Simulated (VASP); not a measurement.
# KCaCl3: single point with LDA

The system is KCaCl3.

```
CELL_PARAMETERS angstrom
5.39352 0.00000 0.00000
0.00000 5.39352 0.00000
0.00000 0.00000 4.96204
ATOMIC_POSITIONS crystal
K 0.00000 0.00000 0.00000
Ca 0.50000 0.50000 0.50000
Cl 0.00000 0.50000 0.50000
Cl 0.50000 0.00000 0.50000
Cl 0.50000 0.50000 0.00000
```

This cell differs from its parent crystal: strain +0.000 along x and y, -0.080 along z.

```
Program                : VASP 6.6.1
Task                   : single point
Functional             : LDA
Potentials or basis    : VASP PAW LDA potentials, release 64 (K_sv, Ca_sv, Cl)
Cutoff                 : 520 eV
k mesh                 : 4 × 4 × 4
Occupations            : gaussian, width 0.05 eV
Spin                   : no spin polarisation
Dipole correction      : no
Further INCAR settings : ALGO = Normal; EDIFF = 1e-06; NBANDS = 28
```

```
Pressure               : -0.2 GPa
Band gap on the k mesh : 4.48 eV (least direct gap 4.73 eV)
```

Stress tensor (GPa, compression positive):
```
-2.11  0.00  0.00
 0.00 -2.11  0.00
 0.00  0.00  3.75
```

Levels at points of the mesh, in eV from the valence-band top:
```tsv
k point	band 17	band 18	band 19	band 20	band 21	band 22	band 23	band 24
(0.00, 0.00, 0.00)	-0.53	-0.30	-0.30	-0.25	4.48	5.37	5.38	5.38
(0.50, 0.00, 0.00)	-0.86	-0.81	-0.39	-0.37	5.53	6.31	6.48	6.49
(0.50, 0.50, 0.00)	-1.11	-0.90	-0.90	-0.12	6.54	6.54	7.09	7.70
(0.00, 0.00, 0.50)	-1.24	-0.80	-0.46	-0.46	5.67	6.38	6.72	7.08
(0.50, 0.00, 0.50)	-1.00	-0.94	-0.93	-0.02	6.71	7.08	7.13	7.28
(0.50, 0.50, 0.50)	-1.41	-0.09	0.00	0.00	6.04	7.11	7.19	7.19
```

Wall time 34 s on 1 thread of Intel Xeon 8481C, on a shared host, peak memory 0.24 GiB.

Caveat: the cell differs from its parent crystal (strain +0.000 along x and y, -0.080 along z); the stress differs along the axes, from -2 to 4 GPa. A k mesh can miss the band edges.
